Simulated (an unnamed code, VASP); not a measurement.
SnAs2Se in VASP and in the unnamed code

The input INCAR:

```
SYSTEM = SnAs2Se
PREC = Accurate ; ENCUT = 600
EDIFF = 1E-6 ; ISMEAR = 0
SIGMA = 0.1 ; LREAL = .FALSE.
LASPH = .TRUE. ; NELM = 80
ALGO = Fast ; ISIF = 3
LWAVE = .FALSE. ; LCHARG = .FALSE.
GGA = PE ; IBRION = 2
NSW = 90 ; EDIFFG = -0.04
```

Contents of KPOINTS:

```
Automatic mesh
0
G
  6 6 1
  0 0 0
```

POSCAR

```
SnAs2Se
1.0
    3.5446646000      0.0000000000      0.0000000000
   -1.7723323000      3.0697695900      0.0000000000
    0.0000000000      0.0000000000     15.4842629500
Sn As Se
2 4 2
Direct
    0.3333333300      0.6666666700      0.7500000000
    0.6666666700      0.3333333300      0.2500000000
    0.3333333300      0.6666666700      0.0855491300
    0.6666666700      0.3333333300      0.5855491300
    0.6666666700      0.3333333300      0.9144508700
    0.3333333300      0.6666666700      0.4144508700
    0.0000000000      0.0000000000      0.5000000000
    0.0000000000      0.0000000000      0.0000000000
```

Input for the unnamed code:

```yaml
crystal:
  lattice:
    - [3.5446646, 0.0, 0.0]
    - [-1.7723323, 3.06976959, 0.0]
    - [0.0, 0.0, 15.48426295]
  atoms:
    - { symbol: Sn, position: [0.33333333, 0.66666667, 0.75] }
    - { symbol: Sn, position: [0.66666667, 0.33333333, 0.25] }
    - { symbol: As, position: [0.33333333, 0.66666667, 0.08554913] }
    - { symbol: As, position: [0.66666667, 0.33333333, 0.58554913] }
    - { symbol: As, position: [0.66666667, 0.33333333, 0.91445087] }
    - { symbol: As, position: [0.33333333, 0.66666667, 0.41445087] }
    - { symbol: Se, position: [0.0, 0.0, 0.5] }
    - { symbol: Se, position: [0.0, 0.0, 0.0] }
basis:
  ecutwfc: 420
kpoints:
  mp_grid: { grid: [6, 6, 1] }
hamiltonian:
  xc: pbe
scf:
  occupations: { method: gaussian, width: 0.1 }
  lower_state_search: "off"
output:
  forces: true
  stress: true
  eigenvalues: true
relax:
  adjacent_minimum: "off"
  f_tol: 0.04
  max_steps: 70
  cell: { stress_tol: 0.4 }
```

Change from the starting cell: species swapped into the Cr2GaC type (P6_3/mmc, No. 194).

Alike in both runs: task relaxation of cell and atoms; functional PBE; k mesh 6 × 6 × 1; occupations gaussian, width 0.1 eV; no spin polarisation.

|  | VASP | unnamed code |
| --- | --- | --- |
| version | VASP 6.6.1 | unnamed code |
| potentials or method | VASP PAW PBE potentials, release 64 (Sn_d, As, Se) | scalar-relativistic, plane waves, PAW |
| plane-wave cutoff (eV) | 600 | 420 |
| valence electrons in the cell | 60 | 120 |

```tsv
	VASP	unnamed code	unnamed code less VASP
gap on the k mesh at the Fermi level, each at its own relaxed structure (eV)	none	none	-
relaxed volume (Å³/atom)	23.17	23.08	-0.086
relaxed length of the cell vector where the two differ most in proportion (Å)	14.115	14.049	-0.0659
```

A gap of «none» marks a metal or a gap that the smearing closes. VASP's potentials hold 60 valence electrons a cell and the unnamed code's 120, so a difference there can come from the potentials and not from the codes.

The k mesh is coarse, so the values compare programs but aren't converged.

Cost of the runs:

|  | VASP | unnamed code |
| --- | --- | --- |
| wall time | not given | 20 s |
| run on | 1 core | 1 thread |
| processor | virtual AMD Turin | AMD EPYC 9R45 (Zen 5) |
| launch command | `mpirun -np 1 vasp_std > vasp.out` | `dft run input.yaml --threads 1 --pin off --max-ram 2560MiB --backend cpu --events-out ev --progress --plain --runs-dir out` |

Each time is that of a single run on a host shared with other jobs, which can slow it. The unnamed code's time covers its whole relaxation, of 10 steps. The unnamed code was a development build. These times show the scale of the cost.
